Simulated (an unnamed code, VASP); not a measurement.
# One calculation of Mg5Se, two programs

The input INCAR:

```
SYSTEM = Mg5Se
PREC = Accurate
ENCUT = 600
EDIFF = 1E-6
ISMEAR = 0
SIGMA = 0.1
LREAL = .False.
LASPH = .True.
NELM = 60
ALGO = Normal
ISIF = 3
LWAVE = .False.
LCHARG = .False.
GGA = PE
IBRION = 2
NSW = 90
EDIFFG = -0.04
```

File KPOINTS:

```
Automatic mesh
0
Gamma
  4 4 4
  0 0 0
```

File POSCAR:

```
Mg5Se
1.0
   -3.1647141100      3.1647141100      3.1642859000
    3.1647141100     -3.1647141100      3.1642859000
    3.1647141100      3.1647141100     -3.1642859000
Mg Se
5 1
Direct
    0.5000000000      0.8463136900      0.3463136900
    0.5000000000      0.1536863100      0.6536863100
    0.8463136900      0.5000000000      0.3463136900
    0.1536863100      0.5000000000      0.6536863100
    0.5000000000      0.5000000000      0.0000000000
    0.0000000000      0.0000000000      0.0000000000
```

Input for the unnamed code:

```yaml
crystal:
  lattice:
    - [-3.16471411, 3.16471411, 3.1642859]
    - [3.16471411, -3.16471411, 3.1642859]
    - [3.16471411, 3.16471411, -3.1642859]
  atoms:
    - { symbol: Mg, position: [0.5, 0.84631369, 0.34631369] }
    - { symbol: Mg, position: [0.5, 0.15368631, 0.65368631] }
    - { symbol: Mg, position: [0.84631369, 0.5, 0.34631369] }
    - { symbol: Mg, position: [0.15368631, 0.5, 0.65368631] }
    - { symbol: Mg, position: [0.5, 0.5, 0.0] }
    - { symbol: Se, position: [0.0, 0.0, 0.0] }
basis:
  ecutwfc: 420
kpoints:
  mp_grid: { grid: [4, 4, 4] }
hamiltonian:
  xc: pbe
scf:
  occupations: { method: gaussian, width: 0.1 }
  lower_state_search: "off"
output:
  forces: true
  stress: true
  eigenvalues: true
relax:
  adjacent_minimum: "off"
  f_tol: 0.04
  max_steps: 70
  cell: { stress_tol: 0.4 }
```

Alike in both runs: task relaxation of cell and atoms; functional PBE; k mesh 4 × 4 × 4; occupations gaussian, width 0.1 eV; no spin polarisation.

|  | VASP | unnamed code |
| --- | --- | --- |
| version | VASP 6.6.1 | unnamed code |
| potentials or method | VASP PAW PBE potentials, release 64 (Mg, Se), cutoff 600 eV | scalar-relativistic, plane waves, PAW |
| valence electrons in the cell | 16 | 66 |

VASP gave:

```
gap on the k mesh at the Fermi level, each at its own relaxed structure (eV) : none
relaxed volume (Å³/atom)                                                     : 33.57
relaxed length of the cell vector where the two differ most in proportion (Å)              : 6.895
```

Problem. Which values does the unnamed code return?

Solution. gap on the k mesh at the Fermi level, each at its own relaxed structure (eV): none; relaxed volume (Å³/atom): 33.54; relaxed length of the cell vector where the two differ most in proportion (Å): 6.889.

A gap of «none» marks a metal or a gap that the smearing closes. VASP's potentials hold 16 valence electrons a cell and the unnamed code's 66, so a difference there can come from the potentials and not from the codes.

Noted on VASP's run: the volume moved by over 15 %.

Time and hardware:

|  | unnamed code | VASP |
| --- | --- | --- |
| wall time | 116 s | not given |
| run on | 1 thread | 1 core |
| processor | AMD EPYC (Zen 3) | Intel Xeon Platinum 8488C (Sapphire Rapids) |
| launch command | `dft run input.yaml --threads 1 --pin off --max-ram 2560MiB --backend cpu --events-out ev --progress --plain --runs-dir out` | `mpirun -np 1 vasp_std > vasp.out` |

Each run was timed once on a host shared with other jobs, which can slow it. The unnamed code's time covers its whole relaxation, of 16 steps. The unnamed code was a development build. These times show the scale of the cost.
